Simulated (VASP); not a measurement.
# BAs: single point with PBE

Crystal: BAs.

```
CELL_PARAMETERS angstrom
0.00000 2.42054 2.42054
2.42054 0.00000 2.42054
2.42054 2.42054 0.00000
ATOMIC_POSITIONS crystal
B 0.00000 0.00000 0.00000
As 0.25000 0.25000 0.25000
```

- Program: VASP 6.6.1
- Task: single point
- Functional: PBE
- Potentials or basis: VASP PAW PBE potentials, release 64 (B, As)
- Cutoff: 500 eV
- k mesh: 10 × 10 × 10
- Occupations: gaussian, width 0.01 eV
- Spin: no spin polarisation
- Dipole correction: no
- Further INCAR settings: ALGO = Normal; EDIFF = 1e-06; NBANDS = 11

| Item | Value |
| --- | --- |
| Pressure | -2.0 GPa |
| Band gap on the k mesh | 1.22 eV (least direct gap 3.23 eV) |

Levels at points of the mesh, in eV from the valence-band top:
```csv
k point,band 1,band 2,band 3,band 4,band 5,band 6,band 7,band 8
"(0.00, 0.00, 0.00)",-15.04,0.00,0.00,0.00,3.23,3.23,3.23,4.18
"(0.50, 0.00, 0.00)",-12.31,-8.50,-1.75,-1.75,2.46,4.73,4.73,8.78
"(0.50, 0.50, 0.00)",-11.06,-8.31,-3.92,-3.92,1.48,1.48,10.99,10.99
```

Wall time 15 s on 1 thread of Intel Xeon 8481C (shared host), peak memory 0.16 GiB.

A k mesh can miss the band edges.
